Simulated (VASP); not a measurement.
# Ti (Fm-3m) in VASP: a series of runs, part 2 of 2

VASP 6.6.1. The steps go on from the part before.

**3. Single point, PBE+U**

Input file INCAR:

```
ALGO = Normal
EDIFF = 1E-6
ENCUT = 500
GGA = PE
GGA_COMPAT = False
ISIF = 2
ISMEAR = -1
LASPH = True
LCHARG = True
LDAU = True
LDAUJ = 0
LDAUL = 2
LDAUPRINT = 1
LDAUTYPE = 2
LDAUU = 1
LELF = True
LMAXMIX = 4
LREAL = False
LVHAR = True
LWAVE = False
NBANDS = 12
NELM = 200
PREC = Accurate
SIGMA = 0.05
```

Input file KPOINTS:

```
k-points
0
Gamma
  14 14 14
```

Input file POSCAR:

```
Ti
1.0
    0.0000000000      2.0564785073      2.0564785073
    2.0564785073      0.0000000000      2.0564785073
    2.0564785073      2.0564785073      0.0000000000
Ti
1
Direct
    0.0000000000      0.0000000000      0.0000000000
```

Potentials or basis: VASP PAW PBE potentials, release 64 (Ti_sv).

On the command line:

```
> cat potpaw_PBE.64/Ti_sv/POTCAR > POTCAR
> mpirun -np 1 vasp_std > vasp.out
```

OUTCAR:

```text
EDIFF = 1E-6
   ENCUT = 500
   GGA = PE
   ISIF = 2
   ISMEAR = -1
   LASPH = True
   LREAL = False
   NELM = 200
   PREC = Accurate

 ion  position               nearest neighbor table
   1  0.000  0.000  0.000-

  LATTYP: Found a face centered cubic cell.
 ALAT       =     4.1129570146

  Lattice vectors:

 A1 = (   0.0000000000,   2.0564785073,   2.0564785073)
 A2 = (   2.0564785073,   0.0000000000,   2.0564785073)
 A3 = (   2.0564785073,   2.0564785073,   0.0000000000)

Analysis of symmetry for initial positions (statically):
=====================================================================
 Subroutine PRICEL returns:
 Original cell was already a primitive cell.

 Routine SETGRP: Setting up the symmetry group for a
 face centered cubic supercell.

 Subroutine GETGRP returns: Found 48 space group operations
[... 9 lines left out ...]

 Routine SETGRP: Setting up the symmetry group for a
 face centered cubic supercell.

 Subroutine GETGRP returns: Found 48 space group operations
[... 11 lines left out ...]
                                     Primitive cell

  volume of cell :      17.3941

  direct lattice vectors                    reciprocal lattice vectors
     0.000000000  2.056478507  2.056478507    -0.243134075  0.243134075  0.243134075
     2.056478507  0.000000000  2.056478507     0.243134075 -0.243134075  0.243134075
     2.056478507  2.056478507  0.000000000     0.243134075  0.243134075 -0.243134075

  length of vectors
     2.908299796  2.908299796  2.908299796     0.421120571  0.421120571  0.421120571

  position of ions in fractional coordinates (direct lattice)
     0.000000000  0.000000000  0.000000000

  ion indices of the primitive-cell ions
   primitive index   ion index
                 1           1

----------------------------------------------------------------------------------------

 KPOINTS: k-points

Automatic generation of k-mesh.
[... 136 lines left out ...]
  o =  0.2165  v =  0.0000  0.0000  0.0000  0.0000  0.0000  0.0000  0.9907  0.0000 -0.1362 -0.0000      0.0000  0.0000  0.0000  0.0000  0.0000  0.0000  0.0000  0.0000  0.0000  0.0000
  o =  0.2165  v =  0.0000  0.9907  0.0000 -0.1362 -0.0000  0.0000  0.0000  0.0000  0.0000  0.0000      0.0000  0.0000  0.0000  0.0000  0.0000  0.0000  0.0000  0.0000  0.0000  0.0000
  o =  0.2165  v =  1.0000  0.0000  0.0000  0.0000  0.0000  0.0000  0.0000  0.0000  0.0000  0.0000      0.0000  0.0000  0.0000  0.0000  0.0000  0.0000  0.0000  0.0000  0.0000  0.0000
  o =  0.2165  v =  0.0000  0.0000  0.0000  0.0000  0.0000  1.0000  0.0000  0.0000  0.0000  0.0000      0.0000  0.0000  0.0000  0.0000  0.0000  0.0000  0.0000  0.0000  0.0000  0.0000

 number of electron      12.0000002 magnetization

 Free energy of the ion-electron system (eV)
  ---------------------------------------------------
  ext. energy  EPLUGINS =         0.00000000
  ---------------------------------------------------
  free energy    TOTEN  =        -7.02510260 eV

  energy without entropy =       -7.01033240  energy(sigma->0) =       -7.01771750

 E-fermi :   8.3142     XC(G=0): -11.5093

 val. band max:        8.3104075337   @ k =  -0.2857   0.5000   0.2143
 cond. band min:       8.3183460754   @ k =   0.3571   0.0000   0.0000
 fundamental gap:      0.0079385417
 Fermi energy:         8.3142343298

 k-point     1 :       0.0000    0.0000    0.0000
  band No.  band energies     occupation
      1     -48.6689      2.00000
      2     -24.5215      2.00000
      3     -24.5215      2.00000
      4     -24.5215      2.00000
      5       2.1013      2.00000
      6       9.2209      0.00000
      7       9.2209      0.00000
      8       9.2209      0.00000
      9      10.9224      0.00000
     10      10.9224      0.00000
     11      23.4424      0.00000
     12      27.9099      0.00000
[... 331 lines left out ...]
 k-point    24 :       0.2857    0.1429    0.0000
  band No.  band energies     occupation
      1     -48.5979      2.00000
      2     -24.8508      2.00000
      3     -24.6085      2.00000
      4     -24.6020      2.00000
      5       4.2292      2.00000
      6       8.0753      1.98332
      7       9.3968      0.00000
      8       9.8663      0.00000
      9      10.6210      0.00000
     10      11.3987      0.00000
     11      21.7665      0.00000
     12      24.2768      0.00000

 [... further k-points ...]
[... 5 lines left out ...]
  --------------------------------------------------------------------------------------
  -------------------------------------------------------------------------------------
  Total        0.2334613      0.2334613      0.2334613      0.0000000      0.0000000      0.0000000
  in kB       21.5041834     21.5041834     21.5041834      0.0000000      0.0000000      0.0000000
  external PRESSURE =      21.5041834 kB  Pullay stress =       0.0000000 kB

 VOLUME and BASIS-vectors are now :
 -----------------------------------------------------------------------------
  energy-cutoff  :      500.00
  volume of cell :       17.39
      direct lattice vectors                 reciprocal lattice vectors
     0.000000000  2.056478507  2.056478507    -0.243134075  0.243134075  0.243134075
     2.056478507  0.000000000  2.056478507     0.243134075 -0.243134075  0.243134075
     2.056478507  2.056478507  0.000000000     0.243134075  0.243134075 -0.243134075

 POSITION                                       TOTAL-FORCE (eV/Angst)
 -----------------------------------------------------------------------------------
      0.00000      0.00000      0.00000        -0.000000     -0.000000     -0.000000
 -----------------------------------------------------------------------------------
    total drift:                               -0.000000     -0.000000     -0.000000

  FREE ENERGIE OF THE ION-ELECTRON SYSTEM (eV)
  ---------------------------------------------------
  free  energy   TOTEN  =        -7.0251025952 eV

  energy  without entropy=       -7.0103323968  energy(sigma->0) =       -7.01771750
```

stdout:

```text
POSCAR found type information on POSCAR Ti
 POSCAR found :  1 types and       1 ions
 scaLAPACK will be used
 LDA part: xc-table for (Slater+PW92), standard interpolation
 POSCAR, INCAR and KPOINTS ok, starting setup
 FFT: planning ... GRIDC
 FFT: planning ... GRID_SOFT
 FFT: planning ... GRID
 WAVECAR not read
 entering main loop
```

Run time: 12 s. Hardware: 1 thread of Intel Xeon 6975P-C, shared host; peak memory 0.15 GiB.

What came out:

- Free energy: -7.0251 eV
- Pressure: 2.2 GPa
- Band gap on the k mesh: zero (band 6 reaches 9.22 eV, above the bottom of band 7 at 7.95 eV)

Eigenvalues of the final occupation matrices:
| site | spin | trace | eigenvalues |
| --- | --- | --- | --- |
| site 1 d | 1 | 0.93 | 0.14 0.14 0.22 0.22 0.22 |
| site 1 d | 2 | 0.93 | 0.14 0.14 0.22 0.22 0.22 |

Caveat: U without spin polarisation on a metal has little footing; the U is typed as a test and isn't derived for this compound.

**4. Relaxation of cell and atoms, PBE**

This run uses another cell than the first one, of 15.52 Å³/atom, 0.892 times its volume.

Input file INCAR:

```
PREC = Accurate
ENCUT = 500
EDIFF = 1E-7
ISMEAR = -1
SIGMA = 0.05
LREAL = False
LASPH = True
NELM = 120
ALGO = Normal
ISIF = 3
LWAVE = False
LCHARG = False
GGA = PE
IBRION = 2
NSW = 100
EDIFFG = -0.005
GGA_COMPAT = False
NELMIN = 4
```

Input file KPOINTS:

```
Automatic mesh
0
Gamma
  14 14 14
```

Input file POSCAR:

```
Ti
1.0
    0.0000000000      1.9797025955      1.9797025955
    1.9797025955      0.0000000000      1.9797025955
    1.9797025955      1.9797025955      0.0000000000
Ti
1
Direct
    0.0000000000      0.0000000000      0.0000000000
```

On the command line:

```
> cat potpaw_PBE.64/Ti_sv/POTCAR > POTCAR
> mpirun -np 1 vasp_std > vasp.out
```

Wall time 71 s (1 thread of Intel Xeon 6975P-C, shared host); peak memory 0.14 GiB.

The run converged. Its results:

```yaml
Free_energy: -7.7818 eV
Relaxed_volume: 17.32 Å³/atom
Relaxed_cell: a = 2.904 Å, b = 2.904 Å, c = 2.904 Å, α = 60.00°, β = 60.00°, γ = 60.00°
Space_group_after_relaxing_to_0.05_Å: Fm-3m (No. 225)
Energy_gained_by_relaxing: 74.0 meV/atom
Ionic_steps: 17
Pressure_after_relaxing: 0.0 GPa
Band_gap_on_the_k_mesh: zero (band 6 reaches 9.13 eV, above the bottom of band 7 at 7.86 eV)
```

The path:
```tsv
step	energy change (eV)	largest force (eV/Å)	pressure (GPa)	volume (Å³)
1	0.0000	0.0000	14.28	15.52
2	-0.0337	0.0000	-7.96	18.84
3	-0.0740	0.0000	-0.08	17.33
4	-0.0740	0.0000	0.15	17.29
5	-0.0740	0.0000	0.15	17.29
6	-0.0740	0.0000	0.16	17.29
7	-0.0740	0.0000	0.14	17.29
8	-0.0740	0.0000	0.14	17.29
9	-0.0740	0.0000	0.14	17.29
10	-0.0740	0.0000	0.14	17.29
11	-0.0740	0.0000	0.14	17.29
12	-0.0740	0.0000	0.14	17.29
13	-0.0740	0.0000	0.14	17.29
14	-0.0740	0.0000	0.14	17.29
15	-0.0740	0.0000	0.14	17.30
16	-0.0740	0.0000	0.07	17.30
17	-0.0740	0.0000	0.01	17.32
```

Final structure:
```
Ti
1.0
     0.00000    2.05337    2.05337
     2.05337    0.00000    2.05337
     2.05337    2.05337    0.00000
Ti
1
Direct
  0.00000 0.00000 0.00000
```

Levels at points of the mesh, in eV from the Fermi level:
```tsv
k point	band 3	band 4	band 5	band 6	band 7	band 8	band 9	band 10
(0.00, 0.00, 0.00)	-32.56	-32.56	-6.10	0.88	0.88	0.88	2.52	2.52
(0.50, 0.00, 0.00)	-32.65	-32.65	-2.59	0.64	0.76	0.76	3.58	3.58
(0.50, 0.50, 0.00)	-32.80	-32.80	-2.58	-1.71	2.86	3.58	3.86	3.86
```

**5. Summary**

```csv
task,level,U,cell,cutoff (eV),gap on the mesh (eV),pressure (GPa)
single point,r2SCAN,-,"a = 2.908 Å, angles 60.0°, 1 atom",550,none,0.3
single point,PBE+U,Ti d U = 1.0 eV,"a = 2.908 Å, angles 60.0°, 1 atom",500,none,2.2
relaxation of cell and atoms,PBE,-,"relaxed from a = 2.800 Å, angles 60.0°, 1 atom",500,none,0.0
```

Alike in all rows: potentials or basis VASP PAW PBE potentials, release 64 (Ti_sv); no spin polarisation; k mesh 14 × 14 × 14; smearing fermi-dirac 0.05 eV.

Caveats: the PAW data sets were made with another functional, which shifts forces and pressure a little (some runs); U without spin polarisation on a metal has little footing (some runs); the U is typed as a test and isn't derived for this compound (some runs).

Total energies depend on the potentials used, so only differences within one code and one set of settings carry meaning.
